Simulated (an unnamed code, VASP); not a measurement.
**BiSbTe2S in VASP and in the unnamed code**

```
CELL_PARAMETERS angstrom
5.37947 0.00000 0.00000
-2.68973 4.65876 0.00000
0.00000 0.00000 6.23002
ATOMIC_POSITIONS crystal
Sb 0.33333 0.66667 0.50000
Bi 0.33333 0.66667 0.00000
Te 0.66667 0.33333 0.50000
Te 0.00000 0.00000 0.00000
S 0.66667 0.33333 0.00000
```

Alike in both runs: functional PBE; k mesh 12 × 12 × 6; occupations gaussian, width 0.1 eV; no spin polarisation.

The unnamed code relaxed the structure, and its values are those at the end. VASP's run is a single point on that final structure, the one shown.

|  | VASP | unnamed code |
| --- | --- | --- |
| version | VASP 6.6.1 | unnamed code |
| potentials or method | VASP PAW PBE potentials, release 64 (Sb, Bi_d, Te, S) | scalar-relativistic, plane waves, PAW |
| plane-wave cutoff (eV) | 520 | 420 |
| valence electrons in the cell | 38 | 68 |

```tsv
	VASP	unnamed code	unnamed code less VASP
gap on the k mesh at the Fermi level (eV)	none	none	-
pressure (GPa)	-0.1	0.0	+0.07
```

A gap of «none» marks a metal or a gap that the smearing closes. VASP's potentials hold 38 valence electrons a cell and the unnamed code's 68, so a difference there can come from the potentials and not from the codes.

Spin-orbit coupling is off throughout.

Run times:

- unnamed code: 290 s of wall time on 1 thread of an AMD EPYC 7R43 (Zen 3), started by `dft run input.yaml --threads 1 --pin off --max-ram 2560MiB --backend cpu --events-out ev --progress --plain --runs-dir out`.

Each run was timed once on a host shared with other jobs, which can slow it. The unnamed code's time covers its whole relaxation, of 4 steps. The unnamed code was a development build. These times show the scale of the cost.
